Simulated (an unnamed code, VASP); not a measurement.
**Two plane-wave programs on TiSn2Te3**

```xyz
6
Lattice="5.4775 0.0000 0.0000 -2.7388 4.7437 0.0000 0.0000 0.0000 6.3985" Properties=species:S:1:pos:R:3 pbc="T T T"
Ti    0.0000    0.0000    0.0000
Sn    0.0000    3.1624    0.0000
Sn    2.7388    1.5812    0.0000
Te    0.0000    3.1624    3.1993
Te    2.7388    1.5812    3.1993
Te    0.0000    0.0000    3.1993
```

Alike in both runs: functional PBE; k mesh 6 × 6 × 2; occupations gaussian, width 0.1 eV; no spin polarisation.

The unnamed code relaxed the structure, and its values are those at the end. VASP's run is a single point on that final structure, the one shown.

```csv
,VASP,unnamed code
version,VASP 6.6.1,unnamed code
potentials or method,"VASP PAW PBE potentials, release 64 (Ti_sv, Sn_d, Te)","scalar-relativistic, plane waves, PAW"
plane-wave cutoff (eV),520,420
valence electrons in the cell,58,88
```

```csv
,VASP,unnamed code,unnamed code less VASP
gap on the k mesh at the Fermi level (eV),none,none,-
pressure (GPa),-0.1,-0.1,+0.06
```

A gap of «none» marks a metal or a gap that the smearing closes. With one functional, cell and mesh, what is left measures potentials, basis and numerics. VASP's potentials hold 58 valence electrons a cell and the unnamed code's 88, so a difference there can come from the potentials and not from the codes.

The k mesh is coarse, so the values compare programs but aren't converged. Neither program's run includes spin-orbit coupling.

Cost of the runs:

|  | unnamed code | VASP |
| --- | --- | --- |
| wall time | 59 s | not given |
| run on | 1 thread | 1 core |
| processor | AMD EPYC 9R45 (Zen 5) | Intel Xeon Platinum 8488C (Sapphire Rapids) |
| launch command | `dft run input.yaml --threads 1 --pin off --max-ram 2560MiB --backend cpu --events-out ev --progress --plain --runs-dir out` | `mpirun -np 1 vasp_std > vasp.out` |

Each run was timed once on a host shared with other jobs, which can slow it. The unnamed code's time covers its whole relaxation, of 14 steps. The unnamed code was a development build. These times show the scale of the cost.
